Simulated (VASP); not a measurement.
# NbAs2 (C2/m) in VASP: single point with LDA

Aim: the single point of NbAs2 with LDA.

Everything below comes from runs of VASP 6.6.1. Logs are shortened: lines on timing, memory, paths and dates and some standing lists are left out, and cuts for length are marked.

**1. The cell of the first run**

It takes space group C2/m (No. 12, monoclinic). The conventional cell has a = 9.275 Å, b = 3.343 Å, c = 7.723 Å, α = 90.00°, β = 119.38°, γ = 90.00°. Within 3.5 Å of Nb (site symmetry m) lie 8 As at 2.63 to 2.70 Å and 3 Nb at 3.00 to 3.34 Å. Within 3.5 Å of As (site symmetry m) lie 5 Nb at 2.67 to 2.70 Å and 9 As at 2.96 to 3.47 Å. As (site symmetry m) has 3 As at 2.43 to 2.82 Å and 3 Nb at 2.63 to 2.65 Å within 3.2 Å.

**2. Single point, LDA**

INCAR reads:

```
  PREC = Accurate
  ENCUT = 520
  EDIFF = 1E-6
  ISMEAR = 0
  SIGMA = 0.1
  LREAL = F
  LASPH = T
  NELM = 100
  ALGO = Normal
  ISIF = 2
  LWAVE = F
  LCHARG = F
  GGA = CA
  NBANDS = 32
```

KPOINTS reads:

```
regular mesh
0
Gamma
  12 12 6
```

POSCAR reads:

```
NbAs2
1.0
    4.6373766763     -1.6716005109      0.0014063254
    4.6373766763      1.6716005109      0.0014063254
   -3.7907533013      0.0000000000      6.7281069513
Nb As
2 4
Direct
    0.1569214049      0.1569214049      0.1956631596
    0.8430785951      0.8430785951      0.8043368404
    0.4053454870      0.4053454870      0.1082929915
    0.5946545130      0.5946545130      0.8917070085
    0.8588990310      0.8588990310      0.4714809473
    0.1411009690      0.1411009690      0.5285190527
```

Potentials or basis: VASP PAW LDA potentials, release 64 (Nb_sv, As).

On the command line:

```
$ cat potpaw_LDA.64/Nb_sv/POTCAR potpaw_LDA.64/As/POTCAR > POTCAR
$ mpirun -np 1 vasp_std > vasp.out
```

OUTCAR:

```text
PREC = Accurate
   ENCUT = 520
   EDIFF = 1E-6
   ISMEAR = 0
   LREAL = F
   LASPH = T
   NELM = 100
   ISIF = 2
   GGA = CA

 ion  position               nearest neighbor table
   1  0.157  0.157  0.196-   5 2.63   5 2.63   6 2.65   3 2.67   3 2.67   3 2.70   4 2.70   4 2.70
                             2 3.00
   2  0.843  0.843  0.804-   6 2.63   6 2.63   5 2.65   4 2.67   4 2.67   4 2.70   3 2.70   3 2.70
                             1 3.00
   3  0.405  0.405  0.108-   1 2.67   1 2.67   1 2.70   2 2.70   2 2.70
   4  0.595  0.595  0.892-   2 2.67   2 2.67   2 2.70   1 2.70   1 2.70
   5  0.859  0.859  0.471-   6 2.43   1 2.63   1 2.63   2 2.65   6 2.82   6 2.82
   6  0.141  0.141  0.529-   5 2.43   2 2.63   2 2.63   1 2.65   5 2.82   5 2.82

  LATTYP: Found a base centered monoclinic cell.
 ALAT       =     9.2747537791
 B/A-ratio  =     0.3604625095
 C/A-ratio  =     0.8326382471
 COS(beta)  =    -0.4906060917

  Lattice vectors:

 A1 = (   4.6373766763,  -1.6716005109,   0.0014063254)
 A2 = (   4.6373766763,   1.6716005109,   0.0014063254)
 A3 = (  -3.7907533013,   0.0000000000,   6.7281069513)

Analysis of symmetry for initial positions (statically):
=====================================================================
 Subroutine PRICEL returns:
 Original cell was already a primitive cell.

 Routine SETGRP: Setting up the symmetry group for a
 base centered monoclinic supercell.

 Subroutine GETGRP returns: Found  4 space group operations
 (whereof  4 operations were pure point group operations)
 out of a pool of  4 trial point group operations.

The static configuration has the point symmetry C_2h.

Analysis of symmetry for dynamics (positions and initial velocities):
=====================================================================
 Subroutine PRICEL returns:
 Original cell was already a primitive cell.

 Routine SETGRP: Setting up the symmetry group for a
 base centered monoclinic supercell.

 Subroutine GETGRP returns: Found  4 space group operations
 (whereof  4 operations were pure point group operations)
 out of a pool of  4 trial point group operations.

The dynamic configuration has the point symmetry C_2h.

 Subroutine INISYM returns: Found  4 space group operations
 (whereof  4 operations are pure point group operations),
 and found     1 'primitive' translations

----------------------------------------------------------------------------------------

                                     Primitive cell

  volume of cell :     104.3283
[... 96 lines left out ...]
   NELM   =    100;   NELMIN=  2; NELMDL= -5     # of ELM steps
   EDIFF  = 0.1E-05   stopping-criterion for ELM
   LREAL  =      F    real-space projection
   EDIFFG = 0.1E-04   stopping-criterion for IOM
   NSW    =      0    number of steps for IOM
   IBRION =     -1    ionic relax: 0-MD 1-quasi-New 2-CG
   NFREE  =      0    steps in history (QN), initial steepest desc. (CG)
   ISIF   =      2    stress and relaxation
   ISYM   =      2    0-nonsym 1-usesym 2-fastsym
   POTIM  = 0.5000    time-step for ionic-motion
   TEBEG  =    0.0;   TEEND  =   0.0 temperature during run
   PSTRESS=    0.0 pullay stress
   NELECT =      46.0000    total number of electrons
   NUPDOWN=      -1.0000    fix difference up-down
   EMIN   =  10.00;   EMAX   =-10.00  energy-range for DOS
   EFERMI =   0.00;   METHOD = LEGACY
   ISMEAR =     0;   SIGMA  =   0.10  broadening in eV -4-tet -1-fermi 0-gaus
   EFERMI_NEDOS =   21; number of points for ismear=-14 and -15
   IALGO  =     38    algorithm
   IMIX   =      4    mixing-type and parameters
     AMIX     =   0.40;   BMIX     =  1.00
     AMIX_MAG =   1.60;   BMIX_MAG =  1.00
  volume/ion in A,a.u.               =      17.39       117.34
  Fermi-wavevector in a.u.,A,eV,Ry     =   1.246025  2.354646 21.124114  1.552579
  Thomas-Fermi vector in A             =   2.380221
   LORBIT       =      0    0 simple, 1 ext, 2 COOP (PROOUT), +10 PAW based schemes
   GGA     = CA    functional components
   LHFCALC =     F    Hartree Fock is set to
   AEXX    =    0.0000 exact exchange contribution
   IVDW    =     0    specifies the selected vdW correction
   LEPSILON=     F    determine dielectric tensor
   LRPA    =     F    only Hartree local field effects (RPA)
 non-spin polarized calculation
 Gauss-broadening in eV      SIGMA  =   0.10
  energy-cutoff  :      520.00
  volume of cell :      104.33
 maximum number of plane-waves:      2828
 NGX is ok and might be reduce to    40
   NGX = 19   NGY = 19   NGZ = 29

 number of electron      46.0000000 magnetization

 Free energy of the ion-electron system (eV)
  ---------------------------------------------------
  ext. energy  EPLUGINS =         0.00000000
  ---------------------------------------------------
  free energy    TOTEN  =       -47.71144631 eV

  energy without entropy =      -47.70861103  energy(sigma->0) =      -47.71002867

 E-fermi :   8.6417     XC(G=0): -11.7132

 val. band max:        8.6305479819   @ k =   0.3333   0.2500   0.3333
 cond. band min:       8.6418876025   @ k =  -0.4167   0.4167   0.3333
 fundamental gap:      0.0113396207
 Fermi energy:         8.6417184817

 k-point     1 :       0.0000    0.0000    0.0000
  band No.  band energies     occupation
      1     -45.9353      2.00000
      2     -45.9008      2.00000
      3     -22.4014      2.00000
      4     -22.2630      2.00000
      5     -22.2234      2.00000
      6     -22.1167      2.00000
[... 829 lines left out ...]
     31      13.1198      0.00000
     32      13.3847      0.00000

 [... further k-points ...]
[... 5 lines left out ...]
  --------------------------------------------------------------------------------------
  -------------------------------------------------------------------------------------
  Total        0.2852165      0.1566653      0.1757004      0.0000000      0.0000000      0.0022493
  in kB        4.3800923      2.4059221      2.6982444      0.0000000      0.0000000      0.0345431
  external PRESSURE =       3.1614196 kB  Pullay stress =       0.0000000 kB

 VOLUME and BASIS-vectors are now :
 -----------------------------------------------------------------------------
  energy-cutoff  :      520.00
  volume of cell :      104.33
      direct lattice vectors                 reciprocal lattice vectors
     4.637376676 -1.671600511  0.001406325     0.107801160 -0.299114529  0.060737382
     4.637376676  1.671600511  0.001406325     0.107801160  0.299114529  0.060737382
    -3.790753301  0.000000000  6.728106951    -0.000045066  0.000000000  0.148604827

 POSITION                                       TOTAL-FORCE (eV/Angst)
 -----------------------------------------------------------------------------------
      0.71370      0.00000      1.31688         0.002866      0.000000     -0.000778
      4.77030      0.00000      5.41404        -0.002866      0.000000      0.000778
      3.34897      0.00000      0.72975        -0.015279      0.000000      0.014264
      2.13503      0.00000      6.00117         0.015279      0.000000     -0.014264
      6.17881      0.00000      3.17459        -0.019286      0.000000     -0.007094
     -0.69481      0.00000      3.55633         0.019286      0.000000      0.007094
 -----------------------------------------------------------------------------------
    total drift:                                0.000000      0.000000     -0.000000

  FREE ENERGIE OF THE ION-ELECTRON SYSTEM (eV)
  ---------------------------------------------------
  free  energy   TOTEN  =       -47.7114463144 eV

  energy  without entropy=      -47.7086110288  energy(sigma->0) =      -47.71002867
```

It took 17 min on 1 thread of Intel Xeon Platinum 8488C (Sapphire Rapids), shared host; peak memory 0.73 GiB.

What came out:

```
Free energy            : -47.7114 eV
Pressure               : 0.3 GPa
Largest force          : 0.021 eV/Å
Band gap on the k mesh : zero (band 23 reaches 8.75 eV, above the bottom of band 24 at 8.43 eV)
```

Forces on the atoms (eV/Å):
```
Nb   0.003  0.000 -0.001
Nb  -0.003  0.000  0.001
As  -0.015  0.000  0.014
As   0.015  0.000 -0.014
As  -0.019  0.000 -0.007
As   0.019  0.000  0.007
```

Levels at points of the mesh, in eV from the Fermi level:
```
           k point  band 20  band 21  band 22  band 23  band 24  band 25  band 26  band 27
(0.00, 0.00, 0.00)    -1.80    -1.16    -0.87    -0.22     0.82     1.28     2.09     2.94
(0.50, 0.00, 0.00)    -2.25    -1.95    -1.53    -1.04     1.52     2.03     2.33     2.65
(0.50, 0.50, 0.00)    -0.95    -0.77    -0.20    -0.12     0.56     0.77     1.89     2.35
(0.00, 0.00, 0.50)    -1.77    -1.36    -0.61    -0.19     0.11     2.16     2.23     2.29
(0.50, 0.00, 0.50)    -1.89    -1.84    -1.37    -0.71     0.49     1.31     1.98     2.66
(0.50, 0.50, 0.50)    -0.98    -0.78    -0.75     0.11     0.56     1.24     1.38     2.09
```
